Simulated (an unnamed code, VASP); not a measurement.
SnO in VASP and in the unnamed code

File INCAR:

```
ALGO = Normal
EDIFF = 1E-6
ENCUT = 600
GGA = PS
GGA_COMPAT = False
ISIF = 2
ISMEAR = 0
LASPH = True
LCHARG = True
LELF = True
LREAL = False
LVHAR = True
LWAVE = False
NBANDS = 28
NELM = 120
PREC = Accurate
SIGMA = 0.05
```

KPOINTS

```
k-points
0
Gamma
  8 6 6
```

Contents of POSCAR:

```
SnO
1.0
    3.3550050000      0.0000000000      0.0000000000
    0.0000000000      5.6741040000      0.0000000000
    0.0000000000      0.0000000000      4.2219700000
Sn O
2 2
Direct
    0.0474213975      0.2599484976      0.4598513428
    0.5000000000      0.7680910000      0.0131440000
    0.0000000000      0.8912500000      0.7368570000
    0.5000000000      0.1087500000      0.2368570000
```

Input for the unnamed code:

```yaml
crystal:
  lattice:
    - [3.355005, 0.0, 0.0]
    - [0.0, 5.674104, 0.0]
    - [0.0, 0.0, 4.22197]
  atoms:
    - { symbol: Sn, position: [0.0474213975, 0.2599484976, 0.4598513428] }
    - { symbol: Sn, position: [0.5, 0.768091, 0.013144] }
    - { symbol: O, position: [0.0, 0.89125, 0.736857] }
    - { symbol: O, position: [0.5, 0.10875, 0.236857] }
basis:
  ecutwfc: 420
kpoints:
  mp_grid: { grid: [8, 6, 6] }
hamiltonian:
  xc: pbesol
scf:
  occupations: { method: gaussian, width: 0.05 }
output:
  forces: true
  stress: true
  eigenvalues: true
```

Alike in both runs: task single point; functional PBEsol; k mesh 8 × 6 × 6; occupations gaussian, width 0.05 eV; no spin polarisation.

|  | VASP | unnamed code |
| --- | --- | --- |
| version | VASP 6.6.1 | unnamed code |
| potentials or method | VASP PAW PBE potentials, release 64 (Sn_d, O) | scalar-relativistic, plane waves, PAW |
| plane-wave cutoff (eV) | 600 | 420 |
| valence electrons in the cell | 40 | 40 |

```csv
,VASP,unnamed code,unnamed code less VASP
gap on the k mesh at the Fermi level (eV),1.21,1.22,+0.009
least direct gap on the mesh (eV),1.96,1.97,+0.009
pressure (GPa),-3.3,-3.4,-0.12
"traceless stress, the component that is largest in VASP (GPa)",3.58,3.53,-0.051
rms of the force components (eV/Å),0.738,0.733,-0.0045
```

VASP's potentials were made for PBE, not for PBEsol. Atom by atom the forces differ by 0.034 eV/Å (rms over components).

Cost of the runs:

|  | VASP | unnamed code |
| --- | --- | --- |
| wall time | not given | 15 s |
| run on | 1 core | 1 thread |
| processor | virtual AMD Turin | Intel Xeon Platinum 8488C (Sapphire Rapids) |
| launch command | `mpirun -np 1 vasp_std > vasp.out` | `dft run input.yaml --threads 1 --pin off --max-ram 2560MiB --backend cpu --events-out ev --progress --plain --runs-dir out` |

Each run was timed once on a shared host, so it is rough. A run may also have computed things that aren't shown. The unnamed code was a development build. These times show the scale of the cost.
